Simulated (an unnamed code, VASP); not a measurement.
One calculation of MgO, two programs

```
CELL_PARAMETERS angstrom
5.52307 0.00000 0.00000
0.00000 5.52307 0.00000
0.00000 0.00000 5.52307
ATOMIC_POSITIONS crystal
Mg 0.25000 0.99472 0.50000
Mg 0.00000 0.50528 0.25000
Mg 0.50000 0.75000 0.00000
Mg 0.75000 0.99472 0.50000
Mg 0.00000 0.50528 0.75000
Mg 0.50000 0.25000 0.00000
O 0.25000 0.49681 0.00000
O 0.50000 0.00319 0.25000
O 0.00000 0.75000 0.50000
O 0.75000 0.49681 0.00000
O 0.50000 0.00319 0.75000
O 0.00000 0.25000 0.50000
```

Change from the starting cell: mode 14 frozen in at -0.014 Å and mode 24 at -0.029 Å (largest displacements).

Alike in both runs: task single point; functional LDA; k mesh 4 × 4 × 4; occupations gaussian, width 0.05 eV; no spin polarisation.

|  | VASP | unnamed code |
| --- | --- | --- |
| version | VASP 6.6.1 | unnamed code |
| potentials or method | VASP PAW LDA potentials, release 64 (Mg, O), cutoff 520 eV | scalar-relativistic, plane waves, PAW |
| valence electrons in the cell | 48 | 96 |

The unnamed code gave:

```
gap on the k mesh at the Fermi level (eV) : 2.85
least direct gap on the mesh (eV)         : 2.85
pressure (GPa)                            : 0.0
rms of the force components (eV/Å)        : 0.211
```

Problem. What did VASP give for the same quantities?

Solution. gap on the k mesh at the Fermi level (eV): 2.84; least direct gap on the mesh (eV): 2.84; pressure (GPa): -0.7; rms of the force components (eV/Å): 0.215.

LDA's correlation is that of Perdew and Zunger in VASP and of Perdew and Wang (1992) in the unnamed code. Atom by atom the forces differ by 0.004 eV/Å (rms over components). VASP's potentials hold 48 valence electrons a cell and the unnamed code's 96, so a difference there can come from the potentials and not from the codes.

Time and hardware:

- unnamed code: 6.1 s of wall time on 4 threads of an Arm Neoverse V1, started by `dft run input.yaml --threads 4 --pin off --max-ram 8192MiB --backend cpu --events-out ev --progress --plain --runs-dir out`.

Each time is that of a single run on a shared host, so it is rough. A run may also have computed things that aren't shown. The unnamed code was a development build. These times show the scale of the cost.
